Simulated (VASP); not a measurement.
# BN (F-43m) in VASP: notebook

The runs below take BN through single point, with PBEsol.

Everything below comes from runs of VASP 6.6.1. Logs are shortened: lines on timing, memory, paths and dates and some standing lists are left out, and cuts for length are marked.

## Step 1: The cell of the first run

The structure is cubic, space group F-43m (No. 216). Conventional cell: a = 3.605 Å, b = 3.605 Å, c = 3.605 Å, α = 90.00°, β = 90.00°, γ = 90.00°. B (site symmetry -43m) has 4 N at 1.56 Å within 2.1 Å. Within 2.1 Å of N (site symmetry -43m) lie 4 B at 1.56 Å.

## Step 2: Single point, PBEsol

INCAR

```
SYSTEM = BN
  ALGO = Normal
  EDIFF = 1E-6
  ENCUT = 600
  GGA = PS
  GGA_COMPAT = .FALSE.
  ISIF = 2
  ISMEAR = 0
  LASPH = .TRUE.
  LCHARG = .TRUE.
  LELF = .TRUE.
  LREAL = .FALSE.
  LVHAR = .TRUE.
  LWAVE = .FALSE.
  NBANDS = 11
  NELM = 120
  PREC = Accurate
  SIGMA = 0.02
```

KPOINTS

```
k-points
0
G
  12 12 12
  0 0 0
```

POSCAR

```
BN
1.0
    0.0000000000      1.8026024952      1.8026024952
    1.8026024952      0.0000000000      1.8026024952
    1.8026024952      1.8026024952      0.0000000000
B N
1 1
Direct
    0.0000000000      0.0000000000      0.0000000000
    0.7500000000      0.7500000000      0.7500000000
```

Potentials or basis: VASP PAW PBE potentials, release 64 (B, N).

Started as:

```
cat potpaw_PBE.64/B/POTCAR potpaw_PBE.64/N/POTCAR > POTCAR
mpirun -np 1 vasp_std > vasp.out
```

OUTCAR:

```text
SYSTEM = BN
   EDIFF = 1E-6
   ENCUT = 600
   GGA = PS
   ISIF = 2
   ISMEAR = 0
   LASPH = .TRUE.
   LREAL = .FALSE.
   NELM = 120
   PREC = Accurate

 ion  position               nearest neighbor table
   1  0.000  0.000  0.000-   2 1.56   2 1.56   2 1.56   2 1.56
   2  0.750  0.750  0.750-   1 1.56   1 1.56   1 1.56   1 1.56

  LATTYP: Found a face centered cubic cell.
 ALAT       =     3.6052049904

  Lattice vectors:

 A1 = (   0.0000000000,   1.8026024952,   1.8026024952)
 A2 = (   1.8026024952,   0.0000000000,   1.8026024952)
 A3 = (   1.8026024952,   1.8026024952,   0.0000000000)

Analysis of symmetry for initial positions (statically):
=====================================================================
 Subroutine PRICEL returns:
 Original cell was already a primitive cell.

 Routine SETGRP: Setting up the symmetry group for a
 face centered cubic supercell.

 Subroutine GETGRP returns: Found 24 space group operations
 (whereof 24 operations were pure point group operations)
 out of a pool of 48 trial point group operations.

The static configuration has the point symmetry T_d .

Analysis of symmetry for dynamics (positions and initial velocities):
=====================================================================
 Subroutine PRICEL returns:
 Original cell was already a primitive cell.

 Routine SETGRP: Setting up the symmetry group for a
 face centered cubic supercell.

 Subroutine GETGRP returns: Found 24 space group operations
 (whereof 24 operations were pure point group operations)
 out of a pool of 48 trial point group operations.

The dynamic configuration has the point symmetry T_d .

 Subroutine INISYM returns: Found 24 space group operations
 (whereof 24 operations are pure point group operations),
 and found     1 'primitive' translations

----------------------------------------------------------------------------------------

                                     Primitive cell

  volume of cell :      11.7147

  direct lattice vectors                    reciprocal lattice vectors
     0.000000000  1.802602495  1.802602495    -0.277376738  0.277376738  0.277376738
     1.802602495  0.000000000  1.802602495     0.277376738 -0.277376738  0.277376738
     1.802602495  1.802602495  0.000000000     0.277376738  0.277376738 -0.277376738

  length of vectors
     2.549264896  2.549264896  2.549264896     0.480430603  0.480430603  0.480430603

  position of ions in fractional coordinates (direct lattice)
     0.000000000  0.000000000  0.000000000
     0.750000000  0.750000000  0.750000000

  ion indices of the primitive-cell ions
   primitive index   ion index
                 1           1
                 2           2

----------------------------------------------------------------------------------------

 KPOINTS: k-points

Automatic generation of k-mesh.
 Grid dimensions read from file:
 generate k-points for:   12   12   12

 Generating k-lattice:

  Cartesian coordinates                     Fractional coordinates (reciprocal lattice)
    -0.023114728  0.023114728  0.023114728     0.083333333  0.000000000  0.000000000
     0.023114728 -0.023114728  0.023114728     0.000000000  0.083333333  0.000000000
     0.023114728  0.023114728 -0.023114728     0.000000000  0.000000000  0.083333333

  Length of vectors
     0.040035884  0.040035884  0.040035884

  Shift w.r.t. Gamma in fractional coordinates (k-lattice)
     0.000000000  0.000000000  0.000000000

 Subroutine IBZKPT returns following result:
 ===========================================

 Found     72 irreducible k-points:

 Following reciprocal coordinates:
            Coordinates               Weight
  0.000000  0.000000  0.000000      1.000000
  0.083333  0.000000  0.000000      8.000000
  0.166667  0.000000  0.000000      8.000000
  0.250000  0.000000  0.000000      8.000000
  0.333333  0.000000  0.000000      8.000000
  0.416667  0.000000  0.000000      8.000000
[... 16 lines left out ...]
  0.500000  0.166667  0.000000     24.000000
 -0.416667  0.166667  0.000000     24.000000
 [... further k-points ...]
   k-points           NKPTS =     72   k-points in BZ     NKDIM =     72   number of bands    NBANDS=     11
   number of dos      NEDOS =    301   number of ions     NIONS =      2
   total plane-waves  NPLWV =   8000
   dimension x,y,z NGX =    20 NGY =   20 NGZ =   20
   dimension x,y,z NGXF=    40 NGYF=   40 NGZF=   40
   ions per type =               1   1
   NGX,Y,Z   is equivalent  to a cutoff of  13.04, 13.04, 13.04 a.u.
   NGXF,Y,Z  is equivalent  to a cutoff of  26.09, 26.09, 26.09 a.u.
 SYSTEM =  BN
   PREC   = accura    normal or accurate (medium, high low for compatibility)
   ISTART =      0    job   : 0-new  1-cont  2-samecut
   ICHARG =      2    charge: 1-file 2-atom 10-const
   ISPIN  =      1    spin polarized calculation?
   LNONCOLLINEAR =      F non collinear calculations
   LSORBIT =      F    spin-orbit coupling
   LASPH  =      T    aspherical Exc in radial PAW
   ENCUT  =  600.0 eV  44.10 Ry    6.64 a.u.   5.09  5.09  5.09*2*pi/ulx,y,z
   NELM   =    120;   NELMIN=  2; NELMDL= -5     # of ELM steps
   EDIFF  = 0.1E-05   stopping-criterion for ELM
   LREAL  =      F    real-space projection
   EDIFFG = 0.1E-04   stopping-criterion for IOM
   NSW    =      0    number of steps for IOM
   IBRION =     -1    ionic relax: 0-MD 1-quasi-New 2-CG
   NFREE  =      0    steps in history (QN), initial steepest desc. (CG)
   ISIF   =      2    stress and relaxation
   ISYM   =      2    0-nonsym 1-usesym 2-fastsym
   POTIM  = 0.5000    time-step for ionic-motion
   TEBEG  =    0.0;   TEEND  =   0.0 temperature during run
   PSTRESS=    0.0 pullay stress
   NELECT =       8.0000    total number of electrons
   NUPDOWN=      -1.0000    fix difference up-down
   EMIN   =  10.00;   EMAX   =-10.00  energy-range for DOS
   EFERMI =   0.00;   METHOD = LEGACY
   ISMEAR =     0;   SIGMA  =   0.02  broadening in eV -4-tet -1-fermi 0-gaus
   EFERMI_NEDOS =   21; number of points for ismear=-14 and -15
   IALGO  =     38    algorithm
   IMIX   =      4    mixing-type and parameters
     AMIX     =   0.40;   BMIX     =  1.00
     AMIX_MAG =   1.60;   BMIX_MAG =  1.00
  volume/ion in A,a.u.               =       5.86        39.53
  Fermi-wavevector in a.u.,A,eV,Ry     =   1.441656  2.724334 28.277953  2.078371
  Thomas-Fermi vector in A             =   2.560263
   LORBIT       =      0    0 simple, 1 ext, 2 COOP (PROOUT), +10 PAW based schemes
   GGA     = PS    functional components
   LHFCALC =     F    Hartree Fock is set to
   AEXX    =    0.0000 exact exchange contribution
   IVDW    =     0    specifies the selected vdW correction
   LEPSILON=     F    determine dielectric tensor
   LRPA    =     F    only Hartree local field effects (RPA)
 non-spin polarized calculation
 Gauss-broadening in eV      SIGMA  =   0.02
  energy-cutoff  :      600.00
  volume of cell :       11.71
 maximum number of plane-waves:       399
   NGX = 11   NGY = 11   NGZ = 11

 number of electron       7.9999999 magnetization

 Free energy of the ion-electron system (eV)
  ---------------------------------------------------
  ext. energy  EPLUGINS =         0.00000000
  ---------------------------------------------------
  free energy    TOTEN  =       -18.35067451 eV

  energy without entropy =      -18.35067451  energy(sigma->0) =      -18.35067451

 E-fermi :   7.6822     XC(G=0): -13.0561

 val. band max:        7.4632534966   @ k =   0.0000   0.0000   0.0000
 cond. band min:      11.7483243736   @ k =   0.5000   0.5000   0.0000
 fundamental gap:      4.2850708769
 Fermi energy:         7.6821662888

 k-point     1 :       0.0000    0.0000    0.0000
  band No.  band energies     occupation
      1     -12.8830      2.00000
      2       7.4633      2.00000
      3       7.4633      2.00000
      4       7.4633      2.00000
      5      16.2630      0.00000
      6      16.2630      0.00000
      7      16.2630      0.00000
      8      17.8630      0.00000
      9      32.1261      0.00000
     10      35.2511      0.00000
     11      35.2511      0.00000

 k-point     2 :       0.0833    0.0000    0.0000
  band No.  band energies     occupation
      1     -12.7120      2.00000
      2       6.5389      2.00000
      3       7.2793      2.00000
      4       7.2793      2.00000
      5      16.4762      0.00000
      6      16.5411      0.00000
      7      16.5411      0.00000
      8      18.4302      0.00000
      9      31.8750      0.00000
     10      32.9334      0.00000
     11      32.9334      0.00000

 k-point     3 :       0.1667    0.0000    0.0000
  band No.  band energies     occupation
      1     -12.2050      2.00000
      2       4.4137      2.00000
      3       6.8329      2.00000
      4       6.8329      2.00000
      5      16.8055      0.00000
      6      17.1845      0.00000
      7      17.1845      0.00000
      8      19.7505      0.00000
      9      31.2593      0.00000
     10      31.3621      0.00000
     11      31.3621      0.00000

 k-point     4 :       0.2500    0.0000    0.0000
  band No.  band energies     occupation
      1     -11.3846      2.00000
      2       1.9176      2.00000
      3       6.3188      2.00000
      4       6.3188      2.00000
      5      17.1268      0.00000
      6      17.7916      0.00000
      7      17.7916      0.00000
      8      21.0501      0.00000
      9      30.7075      0.00000
     10      30.9619      0.00000
     11      30.9619      0.00000
[... 239 lines left out ...]
 k-point    22 :       0.4167    0.1667    0.0000
  band No.  band energies     occupation
      1      -9.3983      2.00000
      2      -0.8144      2.00000
      3       4.2920      2.00000
      4       4.4612      2.00000
      5      15.8861      0.00000
      6      19.9138      0.00000
      7      20.3526      0.00000
      8      21.2068      0.00000
      9      27.7509      0.00000
     10      33.7271      0.00000
     11      35.8396      0.00000

 k-point    23 :       0.5000    0.1667    0.0000
  band No.  band energies     occupation
      1      -8.4004      2.00000
      2      -2.4088      2.00000
      3       3.6968      2.00000
      4       4.5370      2.00000
      5      16.2315      0.00000
      6      19.8491      0.00000
      7      20.0974      0.00000
      8      22.5345      0.00000
      9      28.1207      0.00000
     10      33.9227      0.00000
     11      35.0392      0.00000

 k-point    24 :      -0.4167    0.1667    0.0000
  band No.  band energies     occupation
      1      -8.2069      2.00000
      2      -2.6874      2.00000
      3       3.2870      2.00000
      4       4.8584      2.00000
      5      16.6863      0.00000
      6      19.6972      0.00000
      7      19.7012      0.00000
      8      23.1678      0.00000
      9      28.4090      0.00000
     10      32.7501      0.00000
     11      34.1842      0.00000

 [... further k-points ...]

------------------------ aborting loop because EDIFF is reached ----------------------------------------

  FORCE on cell =-STRESS in cart. coord.  units (eV):
  Direction    XX          YY          ZZ          XY          YZ          ZX
  --------------------------------------------------------------------------------------
  -------------------------------------------------------------------------------------
  Total        0.0355242      0.0355242      0.0355242     -0.0000000      0.0000000      0.0000000
  in kB        4.8585303      4.8585303      4.8585303     -0.0000000      0.0000000      0.0000000
  external PRESSURE =       4.8585303 kB  Pullay stress =       0.0000000 kB

 VOLUME and BASIS-vectors are now :
 -----------------------------------------------------------------------------
  energy-cutoff  :      600.00
  volume of cell :       11.71
      direct lattice vectors                 reciprocal lattice vectors
     0.000000000  1.802602495  1.802602495    -0.277376738  0.277376738  0.277376738
     1.802602495  0.000000000  1.802602495     0.277376738 -0.277376738  0.277376738
     1.802602495  1.802602495  0.000000000     0.277376738  0.277376738 -0.277376738

 POSITION                                       TOTAL-FORCE (eV/Angst)
 -----------------------------------------------------------------------------------
      0.00000      0.00000      0.00000         0.000000      0.000000      0.000000
      2.70390      2.70390      2.70390        -0.000000     -0.000000     -0.000000
 -----------------------------------------------------------------------------------
    total drift:                               -0.000000     -0.000000     -0.000000

  FREE ENERGIE OF THE ION-ELECTRON SYSTEM (eV)
  ---------------------------------------------------
  free  energy   TOTEN  =       -18.3506745128 eV

  energy  without entropy=      -18.3506745128  energy(sigma->0) =      -18.35067451
```

It took 17 s on 1 thread of Intel Xeon 8259CL, shared host; peak memory 0.13 GiB.

What came out:

- Free energy: -18.3507 eV
- Pressure: 0.5 GPa
- Band gap on the k mesh: 4.29 eV (least direct gap 8.80 eV)

Caveat: the PAW data sets were made with another functional, which shifts forces and pressure a little. A k mesh can miss the band edges.

## Step 3: Single point, PBEsol

INCAR

```
ALGO = Normal ; EDIFF = 1E-6
ENCUT = 600 ; GGA = PS
GGA_COMPAT = False ; ISIF = 2
ISMEAR = 0 ; LASPH = True
LCHARG = False ; LREAL = False
LWAVE = False ; NBANDS = 36
NELM = 120 ; PREC = Accurate
SIGMA = 0.05
```

KPOINTS

```
k-points
0
Gamma
  10 10 2
```

POSCAR

```
BN
1.0
    1.8026024952     -1.8026024952      0.0000000000
    1.8026024952      0.0000000000     -1.8026024952
    7.2104099807      7.2104099807      7.2104099807
B N
6 6
Direct
    0.3333333333      0.3333333333      0.3333333333
    0.6666666667      0.6666666667      0.1666666667
    0.0000000000      0.0000000000      0.5000000000
    0.3333333333      0.3333333333      0.8333333333
    0.6666666667      0.6666666667      0.6666666667
    0.0000000000      1.0000000000      0.0000000000
    0.6666666667      0.6666666667      0.5416666667
    1.0000000000      1.0000000000      0.3750000000
    0.3333333333      0.3333333333      0.7083333333
    0.6666666667      0.6666666667      0.0416666667
    0.0000000000      0.0000000000      0.8750000000
    0.3333333333      0.3333333333      0.2083333333
```

Potentials or basis: VASP PAW PBE potentials, release 64 (B, N).

Started as:

```
cat potpaw_PBE.64/B/POTCAR potpaw_PBE.64/N/POTCAR > POTCAR
mpirun -np 1 vasp_std > vasp.out
```

OUTCAR:

```text
EDIFF = 1E-6
   ENCUT = 600
   GGA = PS
   ISIF = 2
   ISMEAR = 0
   LASPH = True
   LREAL = False
   NELM = 120
   PREC = Accurate

 ion  position               nearest neighbor table
   1  0.333  0.333  0.333-  12 1.56   8 1.56   8 1.56   8 1.56
   2  0.667  0.667  0.167-  12 1.56  12 1.56  10 1.56  12 1.56
   3  0.000  0.000  0.500-   8 1.56   7 1.56   7 1.56   7 1.56
   4  0.333  0.333  0.833-   9 1.56  11 1.56  11 1.56  11 1.56
   5  0.667  0.667  0.667-   9 1.56   9 1.56   7 1.56   9 1.56
   6  0.000  0.000  0.000-  11 1.56  10 1.56  10 1.56  10 1.56
   7  0.667  0.667  0.542-   5 1.56   3 1.56   3 1.56   3 1.56
   8  0.000  0.000  0.375-   3 1.56   1 1.56   1 1.56   1 1.56
   9  0.333  0.333  0.708-   5 1.56   5 1.56   4 1.56   5 1.56
  10  0.667  0.667  0.042-   2 1.56   6 1.56   6 1.56   6 1.56
  11  0.000  0.000  0.875-   6 1.56   4 1.56   4 1.56   4 1.56
  12  0.333  0.333  0.208-   2 1.56   2 1.56   1 1.56   2 1.56

  LATTYP: Found a hexagonal cell.
[... 215 lines left out ...]
      4     -10.3120      2.00000
      5     -10.3119      2.00000
      6      -8.5754      2.00000
[... 925 lines left out ...]
     35      18.8520      0.00000
     36      19.7259      0.00000

 [... further k-points ...]

------------------------ aborting loop because EDIFF is reached ----------------------------------------

  FORCE on cell =-STRESS in cart. coord.  units (eV):
  Direction    XX          YY          ZZ          XY          YZ          ZX
  --------------------------------------------------------------------------------------
  -------------------------------------------------------------------------------------
  Total        0.2096223      0.2096223      0.2096223     -0.0000186     -0.0000186     -0.0000186
  in kB        4.7782285      4.7782285      4.7782285     -0.0004232     -0.0004232     -0.0004232
  external PRESSURE =       4.7782285 kB  Pullay stress =       0.0000000 kB

 VOLUME and BASIS-vectors are now :
 -----------------------------------------------------------------------------
  energy-cutoff  :      600.00
  volume of cell :       70.29
      direct lattice vectors                 reciprocal lattice vectors
     1.802602495 -1.802602495  0.000000000     0.184917825 -0.369835651  0.184917825
     1.802602495  0.000000000 -1.802602495     0.184917825  0.184917825 -0.369835651
     7.210409981  7.210409981  7.210409981     0.046229456  0.046229456  0.046229456

 POSITION                                       TOTAL-FORCE (eV/Angst)
 -----------------------------------------------------------------------------------
      3.60520      1.80260      1.80260         0.000050      0.000050      0.000050
      3.60520      0.00000      0.00000         0.000050      0.000050      0.000050
      3.60520      3.60520      3.60520         0.000050      0.000050      0.000050
      7.21041      5.40781      5.40781         0.000050      0.000050      0.000050
      7.21041      3.60520      3.60520         0.000050      0.000050      0.000050
      0.00000      0.00000      0.00000         0.000050      0.000050      0.000050
      6.30911      2.70390      2.70390        -0.000050     -0.000050     -0.000050
      2.70390      2.70390      2.70390        -0.000050     -0.000050     -0.000050
      6.30911      4.50651      4.50651        -0.000050     -0.000050     -0.000050
      2.70390     -0.90130     -0.90130        -0.000050     -0.000050     -0.000050
      6.30911      6.30911      6.30911        -0.000050     -0.000050     -0.000050
      2.70390      0.90130      0.90130        -0.000050     -0.000050     -0.000050
 -----------------------------------------------------------------------------------
    total drift:                               -0.000033     -0.000032     -0.000032

  FREE ENERGIE OF THE ION-ELECTRON SYSTEM (eV)
  ---------------------------------------------------
  free  energy   TOTEN  =      -110.1041202569 eV

  energy  without entropy=     -110.1041202569  energy(sigma->0) =     -110.10412026
```

It took 2.4 min on 1 thread of Intel Xeon 8259CL, shared host; peak memory 0.22 GiB.

Results:

| Quantity | Value |
| --- | --- |
| Free energy | -110.1041 eV |
| Pressure | 0.5 GPa |
| Band gap on the k mesh | 4.29 eV |

Caveat: the PAW data sets were made with another functional, which shifts forces and pressure a little. A k mesh can miss the band edges.
